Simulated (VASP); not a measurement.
Write the native input for VASP 6.6.1 that does the following.

```yaml
Task: electric field gradients
Functional: PBE
Potentials_or_basis: VASP PAW PBE potentials, release 64 (Os)
Cutoff: 520 eV
k_mesh: 17 × 17 × 17
Occupations: fermi-dirac, width 0.05 eV
Spin: no spin polarisation
Dipole_correction: no
Further_INCAR_settings: ALGO = Normal; EDIFF = 1e-08; NBANDS = 10
```

The structure of Os lies in POSCAR:

```
Os
1.0
    0.0000000000      1.9473416852      1.9473416852
    1.9473416852      0.0000000000      1.9473416852
    1.9473416852      1.9473416852      0.0000000000
Os
1
Direct
    0.0000000000      0.0000000000      0.0000000000
```

This cell differs from its parent crystal: volume scaled by 1.03.

These files were run (other wordings do the same):

INCAR

```
SYSTEM = Os
PREC = Accurate
ENCUT = 520
EDIFF = 1E-8
ISMEAR = -1
SIGMA = 0.05
LREAL = .False.
LASPH = .True.
NELM = 80
ALGO = Normal
ISIF = 2
LWAVE = .False.
LCHARG = .False.
GGA = PE
LEFG = .True.
NBANDS = 10
```

KPOINTS

```
Automatic mesh
0
Gamma
  17 17 17
  0 0 0
```

Potentials or basis: VASP PAW PBE potentials, release 64 (Os).

The run is started by

```console
$ cat potpaw_PBE.64/Os/POTCAR > POTCAR
$ mpirun -np 1 vasp_std > vasp.out
```

Results of the run:

```
Pressure               : -11.0 GPa
Band gap on the k mesh : zero (band 4 reaches 10.73 eV, above the bottom of band 5 at 7.14 eV)
```

Caveat: without QUAD_EFG the Cq values of the log hold for a quadrupole moment of 1 mb, not for the nuclei; spin-orbit coupling is left out, which moves the levels of the heavy elements.

Run time: 15 s on 1 thread of Intel(R) Xeon(R) Platinum 8259CL CPU @ 2.50GHz (Skylake/Cascade Lake), on a shared host, peak memory 0.14 GiB.
